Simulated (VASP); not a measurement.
Here is a VASP 6.6.1 calculation.

Contents of INCAR:

```
  ALGO = Normal
  EDIFF = 1E-8
  ENCUT = 600
  GGA = PS
  IBRION = 6
  ISIF = 3
  ISMEAR = -1
  LASPH = True
  LCHARG = True
  LREAL = False
  LWAVE = False
  NBANDS = 10
  NELM = 80
  NFREE = 2
  NSW = 1
  POTIM = 0.015
  PREC = Accurate
  SIGMA = 0.15
```

File KPOINTS:

```
k-points
0
Gamma
  18 18 10
```

Contents of POSCAR:

```
Al
1.0
    2.6730348590      0.0000000000      0.0000000000
   -1.3365174295      2.3149160931      0.0000000000
    0.0000000000      0.0000000000      4.3784717324
Al
2
Direct
    0.6666666667      0.3333333333      0.7500000000
    0.3333333333      0.6666666667      0.2500000000
```

Potentials or basis: VASP PAW PBE potentials, release 64 (Al).

Run with:

```sh
$ cat potpaw_PBE.64/Al/POTCAR > POTCAR
$ mpirun -np 1 vasp_std > vasp.out
```

Question: What does it give for the Voigt bulk modulus?

Answer: 165 GPa.

Question: What does it give for the highest phonon frequency at Γ?

Answer: 440 cm⁻¹.

Phonon frequencies in cm⁻¹ (negative: imaginary):
| q point | frequencies |
| --- | --- |
| (0.000, 0.000, 0.000) | 0 0 0 204 204 440 |

On the elastic constants: the cell is under a pressure of 22.2 GPa, the mean of the first three numbers on the first "in kB" line of OUTCAR. By the convention of its IBRION = 6 tables, VASP leaves the pressure out of the nine constants of the upper-left block (C11, C12, …, C33). The slopes of stress against strain, which give the moduli and decide stability, include it. So 22.2 GPa was added to those nine, and the others, such as C44, are unchanged. That makes C11 251 GPa in place of 229, and the Voigt bulk modulus 165 GPa in place of 143.

Caveat: the cell is under stress, which shifts elastic constants; the PAW data sets were made with another functional, which shifts forces and pressure a little.

The PBEsol elastic-constant run behind this (2 atoms in its input) took 33 min of wall time on one MPI rank of Intel Xeon 8259CL. The host was shared with other jobs.
